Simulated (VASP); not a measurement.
# TlCl (Pm-3m) in VASP: settings compared

The runs below take TlCl through single point, with PBE, LDA.

Program: VASP 6.6.1. These are calculated values, not measurements. Logs are shortened: lines on timing, memory, paths and dates and some standing lists are left out, and cuts for length are marked.

**1. The cell of the first run**

It takes space group Pm-3m (No. 221, cubic). The conventional cell has a = 3.834 Å, b = 3.834 Å, c = 3.834 Å, α = 90.00°, β = 90.00°, γ = 90.00°. Within 4.4 Å of Tl (site symmetry m-3m) lie 8 Cl at 3.32 Å and 6 Tl at 3.83 Å. Cl (site symmetry m-3m) has 8 Tl at 3.32 Å and 6 Cl at 3.83 Å within 4.4 Å.

**2. Single point, PBE**

The input, INCAR:

```
SYSTEM = TlCl
PREC = Accurate
ENCUT = 500
EDIFF = 1E-6
ISMEAR = 0
SIGMA = 0.011
LREAL = .FALSE.
LASPH = .TRUE.
NELM = 120
ALGO = Normal
ISIF = 2
LWAVE = .FALSE.
LCHARG = .FALSE.
GGA = PE
NBANDS = 17
GGA_COMPAT = .FALSE.
```

The input, KPOINTS:

```
regular mesh
0
G
  7 7 7
  0 0 0
```

The input, POSCAR:

```
TlCl
1.0
    3.8340000000      0.0000000000      0.0000000000
    0.0000000000      3.8340000000      0.0000000000
    0.0000000000      0.0000000000      3.8340000000
Tl Cl
1 1
Direct
    0.0000000000      0.0000000000      0.0000000000
    0.5000000000      0.5000000000      0.5000000000
```

Potentials or basis: VASP PAW PBE potentials, release 64 (Tl_d, Cl).

Command:

```
$ cat potpaw_PBE.64/Tl_d/POTCAR potpaw_PBE.64/Cl/POTCAR > POTCAR
$ mpirun -np 1 vasp_std > vasp.out
```

OUTCAR:

```text
SYSTEM = TlCl
   PREC = Accurate
   ENCUT = 500
   EDIFF = 1E-6
   ISMEAR = 0
   LREAL = .FALSE.
   LASPH = .TRUE.
   NELM = 120
   ISIF = 2
   GGA = PE

 ion  position               nearest neighbor table
   1  0.000  0.000  0.000-   2 3.32   2 3.32   2 3.32   2 3.32   2 3.32   2 3.32   2 3.32   2 3.32

   2  0.500  0.500  0.500-   1 3.32   1 3.32   1 3.32   1 3.32   1 3.32   1 3.32   1 3.32   1 3.32

  LATTYP: Found a simple cubic cell.
 ALAT       =     3.8340000000

  Lattice vectors:

 A1 = (   3.8340000000,   0.0000000000,   0.0000000000)
 A2 = (   0.0000000000,   3.8340000000,   0.0000000000)
 A3 = (   0.0000000000,   0.0000000000,   3.8340000000)

Analysis of symmetry for initial positions (statically):
=====================================================================
 Subroutine PRICEL returns:
 Original cell was already a primitive cell.

 Routine SETGRP: Setting up the symmetry group for a
 simple cubic supercell.

 Subroutine GETGRP returns: Found 48 space group operations
 (whereof 48 operations were pure point group operations)
 out of a pool of 48 trial point group operations.

The static configuration has the point symmetry O_h .

Analysis of symmetry for dynamics (positions and initial velocities):
=====================================================================
 Subroutine PRICEL returns:
 Original cell was already a primitive cell.

 Routine SETGRP: Setting up the symmetry group for a
 simple cubic supercell.

 Subroutine GETGRP returns: Found 48 space group operations
 (whereof 48 operations were pure point group operations)
 out of a pool of 48 trial point group operations.

The dynamic configuration has the point symmetry O_h .

 Subroutine INISYM returns: Found 48 space group operations
 (whereof 48 operations are pure point group operations),
 and found     1 'primitive' translations

----------------------------------------------------------------------------------------

                                     Primitive cell

  volume of cell :      56.3581

  direct lattice vectors                    reciprocal lattice vectors
     3.834000000  0.000000000  0.000000000     0.260824204  0.000000000  0.000000000
     0.000000000  3.834000000  0.000000000     0.000000000  0.260824204  0.000000000
     0.000000000  0.000000000  3.834000000     0.000000000  0.000000000  0.260824204

  length of vectors
     3.834000000  3.834000000  3.834000000     0.260824204  0.260824204  0.260824204

  position of ions in fractional coordinates (direct lattice)
     0.000000000  0.000000000  0.000000000
     0.500000000  0.500000000  0.500000000

  ion indices of the primitive-cell ions
   primitive index   ion index
                 1           1
                 2           2

----------------------------------------------------------------------------------------

 KPOINTS: regular mesh

Automatic generation of k-mesh.
 Grid dimensions read from file:
 generate k-points for:    7    7    7

 Generating k-lattice:

  Cartesian coordinates                     Fractional coordinates (reciprocal lattice)
     0.037260601  0.000000000  0.000000000     0.142857143  0.000000000  0.000000000
     0.000000000  0.037260601  0.000000000     0.000000000  0.142857143  0.000000000
     0.000000000  0.000000000  0.037260601     0.000000000  0.000000000  0.142857143

  Length of vectors
     0.037260601  0.037260601  0.037260601

  Shift w.r.t. Gamma in fractional coordinates (k-lattice)
     0.000000000  0.000000000  0.000000000

 Subroutine IBZKPT returns following result:
 ===========================================

 Found     20 irreducible k-points:

 Following reciprocal coordinates:
            Coordinates               Weight
  0.000000  0.000000  0.000000      1.000000
  0.142857  0.000000  0.000000      6.000000
  0.285714  0.000000  0.000000      6.000000
  0.428571  0.000000  0.000000      6.000000
  0.142857  0.142857  0.000000     12.000000
  0.285714  0.142857  0.000000     24.000000
[... 12 lines left out ...]
  0.428571  0.428571  0.285714     24.000000
  0.428571  0.428571  0.428571      8.000000
   k-points           NKPTS =     20   k-points in BZ     NKDIM =     20   number of bands    NBANDS=     17
   number of dos      NEDOS =    301   number of ions     NIONS =      2
   total plane-waves  NPLWV =  21952
   dimension x,y,z NGX =    28 NGY =   28 NGZ =   28
   dimension x,y,z NGXF=    56 NGYF=   56 NGZF=   56
   ions per type =               1   1
   NGX,Y,Z   is equivalent  to a cutoff of  12.14, 12.14, 12.14 a.u.
   NGXF,Y,Z  is equivalent  to a cutoff of  24.28, 24.28, 24.28 a.u.
 SYSTEM =  TlCl
   PREC   = accura    normal or accurate (medium, high low for compatibility)
   ISTART =      0    job   : 0-new  1-cont  2-samecut
   ICHARG =      2    charge: 1-file 2-atom 10-const
   ISPIN  =      1    spin polarized calculation?
   LNONCOLLINEAR =      F non collinear calculations
   LSORBIT =      F    spin-orbit coupling
   LASPH  =      T    aspherical Exc in radial PAW
   ENCUT  =  500.0 eV  36.75 Ry    6.06 a.u.   6.99  6.99  6.99*2*pi/ulx,y,z
   NELM   =    120;   NELMIN=  2; NELMDL= -5     # of ELM steps
   EDIFF  = 0.1E-05   stopping-criterion for ELM
   LREAL  =      F    real-space projection
   EDIFFG = 0.1E-04   stopping-criterion for IOM
   NSW    =      0    number of steps for IOM
   IBRION =     -1    ionic relax: 0-MD 1-quasi-New 2-CG
   NFREE  =      0    steps in history (QN), initial steepest desc. (CG)
   ISIF   =      2    stress and relaxation
   ISYM   =      2    0-nonsym 1-usesym 2-fastsym
   POTIM  = 0.5000    time-step for ionic-motion
   TEBEG  =    0.0;   TEEND  =   0.0 temperature during run
   PSTRESS=    0.0 pullay stress
   NELECT =      20.0000    total number of electrons
   NUPDOWN=      -1.0000    fix difference up-down
   EMIN   =  10.00;   EMAX   =-10.00  energy-range for DOS
   EFERMI =   0.00;   METHOD = LEGACY
   ISMEAR =     0;   SIGMA  =   0.01  broadening in eV -4-tet -1-fermi 0-gaus
   EFERMI_NEDOS =   21; number of points for ismear=-14 and -15
   IALGO  =     38    algorithm
   IMIX   =      4    mixing-type and parameters
     AMIX     =   0.40;   BMIX     =  1.00
     AMIX_MAG =   1.60;   BMIX_MAG =  1.00
  volume/ion in A,a.u.               =      28.18       190.16
  Fermi-wavevector in a.u.,A,eV,Ry     =   1.159043  2.190273 18.277790  1.343380
  Thomas-Fermi vector in A             =   2.295639
   LORBIT       =      0    0 simple, 1 ext, 2 COOP (PROOUT), +10 PAW based schemes
   GGA     = PE    functional components
   LHFCALC =     F    Hartree Fock is set to
   AEXX    =    0.0000 exact exchange contribution
   IVDW    =     0    specifies the selected vdW correction
   LEPSILON=     F    determine dielectric tensor
   LRPA    =     F    only Hartree local field effects (RPA)
 non-spin polarized calculation
 Gauss-broadening in eV      SIGMA  =   0.01
  energy-cutoff  :      500.00
  volume of cell :       56.36
 maximum number of plane-waves:      1442
 NGX is ok and might be reduce to    28
   NGX = 13   NGY = 13   NGZ = 13

 number of electron      19.9999993 magnetization

 Free energy of the ion-electron system (eV)
  ---------------------------------------------------
  ext. energy  EPLUGINS =         0.00000000
  ---------------------------------------------------
  free energy    TOTEN  =        -6.00453410 eV

  energy without entropy =       -6.00453410  energy(sigma->0) =       -6.00453410

 E-fermi :   2.6178     XC(G=0):  -9.1386

 val. band max:        2.5447702763   @ k =   0.4286   0.0000   0.0000
 cond. band min:       5.0871035559   @ k =   0.4286   0.0000   0.0000
 fundamental gap:      2.5423332796
 Fermi energy:         2.6178049802

 k-point     1 :       0.0000    0.0000    0.0000
  band No.  band energies     occupation
      1     -11.0649      2.00000
      2      -7.2196      2.00000
      3      -7.2196      2.00000
      4      -6.9745      2.00000
      5      -6.9745      2.00000
      6      -6.9745      2.00000
[... 9 lines left out ...]
     16      15.2405      0.00000
     17      16.9231      0.00000

 k-point     2 :       0.1429    0.0000    0.0000
  band No.  band energies     occupation
      1     -11.0201      2.00000
      2      -7.2169      2.00000
      3      -7.1864      2.00000
      4      -6.9900      2.00000
      5      -6.9900      2.00000
      6      -6.9731      2.00000
[... 9 lines left out ...]
     16      16.2703      0.00000
     17      16.7502      0.00000

 k-point     3 :       0.2857    0.0000    0.0000
  band No.  band energies     occupation
      1     -10.9153      2.00000
      2      -7.2108      2.00000
      3      -7.1142      2.00000
      4      -7.0244      2.00000
      5      -7.0244      2.00000
      6      -6.9700      2.00000
[... 9 lines left out ...]
     16      15.5396      0.00000
     17      16.8957      0.00000

 k-point     4 :       0.4286    0.0000    0.0000
  band No.  band energies     occupation
      1     -10.8268      2.00000
      2      -7.2059      2.00000
      3      -7.0598      2.00000
      4      -7.0515      2.00000
      5      -7.0515      2.00000
      6      -6.9675      2.00000
[... 9 lines left out ...]
     16      15.9236      0.00000
     17      16.8737      0.00000

 k-point     5 :       0.1429    0.1429    0.0000
  band No.  band energies     occupation
      1     -10.9794      2.00000
      2      -7.1995      2.00000
      3      -7.1669      2.00000
      4      -7.0016      2.00000
      5      -6.9906      2.00000
      6      -6.9856      2.00000
[... 9 lines left out ...]
     16      15.3881      0.00000
     17      15.8833      0.00000

 k-point     6 :       0.2857    0.1429    0.0000
  band No.  band energies     occupation
      1     -10.8848      2.00000
      2      -7.1882      2.00000
      3      -7.0974      2.00000
      4      -7.0259      2.00000
      5      -7.0215      2.00000
      6      -6.9835      2.00000
[... 9 lines left out ...]
     16      15.2225      0.00000
     17      15.5868      0.00000

 k-point     7 :       0.4286    0.1429    0.0000
  band No.  band energies     occupation
      1     -10.8055      2.00000
      2      -7.1824      2.00000
      3      -7.0475      2.00000
      4      -7.0454      2.00000
      5      -7.0396      2.00000
      6      -6.9802      2.00000
[... 9 lines left out ...]
     16      15.8222      0.00000
     17      16.0288      0.00000

 k-point     8 :       0.2857    0.2857    0.0000
  band No.  band energies     occupation
      1     -10.8148      2.00000
      2      -7.1585      2.00000
      3      -7.0391      2.00000
      4      -7.0267      2.00000
      5      -7.0180      2.00000
      6      -7.0104      2.00000
[... 9 lines left out ...]
     16      14.7812      0.00000
     17      15.2602      0.00000
[... 123 lines left out ...]
      1     -10.7286      2.00000
      2      -7.1075      2.00000
      3      -7.0753      2.00000
      4      -7.0313      2.00000
      5      -7.0081      2.00000
      6      -6.9783      2.00000
[... 9 lines left out ...]
     16      14.5427      0.00000
     17      16.7174      0.00000

 k-point    16 :       0.4286    0.4286    0.1429
  band No.  band energies     occupation
      1     -10.6850      2.00000
      2      -7.0870      2.00000
      3      -7.0635      2.00000
      4      -7.0540      2.00000
      5      -7.0172      2.00000
      6      -6.9249      2.00000
[... 9 lines left out ...]
     16      14.4334      0.00000
     17      16.6473      0.00000

 k-point    17 :       0.2857    0.2857    0.2857
  band No.  band energies     occupation
      1     -10.7182      2.00000
      2      -7.0777      2.00000
      3      -7.0777      2.00000
      4      -7.0305      2.00000
      5      -7.0305      2.00000
      6      -7.0033      2.00000
[... 9 lines left out ...]
     16      14.0712      0.00000
     17      18.1749      0.00000

 k-point    18 :       0.4286    0.2857    0.2857
  band No.  band energies     occupation
      1     -10.6625      2.00000
      2      -7.1114      2.00000
      3      -7.0747      2.00000
      4      -7.0284      2.00000
      5      -7.0249      2.00000
      6      -6.9630      2.00000
[... 9 lines left out ...]
     16      14.5569      0.00000
     17      18.4196      0.00000

 k-point    19 :       0.4286    0.4286    0.2857
  band No.  band energies     occupation
      1     -10.6077      2.00000
      2      -7.1175      2.00000
      3      -7.1055      2.00000
      4      -7.0648      2.00000
      5      -6.9946      2.00000
      6      -6.9227      2.00000
[... 9 lines left out ...]
     16      14.8605      0.00000
     17      18.9935      0.00000

 k-point    20 :       0.4286    0.4286    0.4286
  band No.  band energies     occupation
      1     -10.5428      2.00000
      2      -7.1455      2.00000
      3      -7.1455      2.00000
      4      -7.1206      2.00000
      5      -6.9210      2.00000
      6      -6.9210      2.00000
[... 9 lines left out ...]
     16      15.2142      0.00000
     17      19.8740      0.00000

------------------------ aborting loop because EDIFF is reached ----------------------------------------

  FORCE on cell =-STRESS in cart. coord.  units (eV):
  Direction    XX          YY          ZZ          XY          YZ          ZX
  --------------------------------------------------------------------------------------
  -------------------------------------------------------------------------------------
  Total        0.4265911      0.4265911      0.4265911     -0.0000000     -0.0000000      0.0000000
  in kB       12.1273548     12.1273548     12.1273548     -0.0000000     -0.0000000      0.0000000
  external PRESSURE =      12.1273548 kB  Pullay stress =       0.0000000 kB

 VOLUME and BASIS-vectors are now :
 -----------------------------------------------------------------------------
  energy-cutoff  :      500.00
  volume of cell :       56.36
      direct lattice vectors                 reciprocal lattice vectors
     3.834000000  0.000000000  0.000000000     0.260824204  0.000000000  0.000000000
     0.000000000  3.834000000  0.000000000     0.000000000  0.260824204  0.000000000
     0.000000000  0.000000000  3.834000000     0.000000000  0.000000000  0.260824204

 POSITION                                       TOTAL-FORCE (eV/Angst)
 -----------------------------------------------------------------------------------
      0.00000      0.00000      0.00000         0.000000      0.000000      0.000000
      1.91700      1.91700      1.91700         0.000000      0.000000      0.000000
 -----------------------------------------------------------------------------------
    total drift:                               -0.000000      0.000000      0.000000

  FREE ENERGIE OF THE ION-ELECTRON SYSTEM (eV)
  ---------------------------------------------------
  free  energy   TOTEN  =        -6.0045340961 eV

  energy  without entropy=       -6.0045340961  energy(sigma->0) =       -6.00453410
```

It took 6.2 s on 1 thread of Intel Xeon 6975P-C (Granite Rapids), shared host; peak memory 0.16 GiB.

What came out:

```yaml
Free_energy: -6.0045 eV
Pressure: 1.2 GPa
Band_gap_on_the_k_mesh: 2.54 eV, direct
```

Levels at points of the mesh, in eV from the valence-band top:
```tsv
k point	band 6	band 7	band 8	band 9	band 10	band 11	band 12	band 13	band 14	band 15
(0.00, 0.00, 0.00)	-9.52	-4.38	-1.36	-1.36	-1.36	7.99	7.99	7.99	8.01	8.01
```

Caveat: spin-orbit coupling is left out, which moves the levels of the heavy elements.

[end of part 1 of 2]
